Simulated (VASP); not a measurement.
# Yb3InC: single point with PBE

Yb3InC:

```xyz
5
Lattice="5.0633 0.0000 0.0000 0.0000 5.0633 0.0000 0.0000 0.0000 5.0633" Properties=species:S:1:pos:R:3 pbc="T T T"
Yb    2.5316    0.0000    2.5316
Yb    0.0000    2.5316    2.5316
Yb    2.5316    2.5316    0.0000
In    0.0000    0.0000    0.0000
C     2.5316    2.5316    2.5316
```

```yaml
Program: VASP 6.6.1
Task: single point
Functional: PBE
Potentials_or_basis: VASP PAW PBE potentials, release 64 (Yb, In_d, C)
Cutoff: 520 eV
k_mesh: 5 × 5 × 5
Occupations: gaussian, width 0.05 eV
Spin: no spin polarisation
```

```
Pressure : -4.0 GPa
```

Levels at points of the mesh, in eV from the Fermi level:
| k point | band 42 | band 43 | band 44 | band 45 | band 46 | band 47 |
| --- | --- | --- | --- | --- | --- | --- |
| (0.00, 0.00, 0.00) | 0.09 | 0.09 | 0.13 | 0.13 | 1.18 | 1.18 |

It took 2.5 min on 1 thread of Intel(R) Xeon(R) Platinum 8559C (Emerald Rapids), with other jobs on the host, peak memory 0.28 GiB.

Caveat: spin-orbit coupling is left out, which moves the levels of the heavy elements; without U or exact exchange the f levels are misplaced, which can close gaps and shift moments and volumes. Spin polarisation is off, so any magnetic state and its effect on volume and gap are missing.
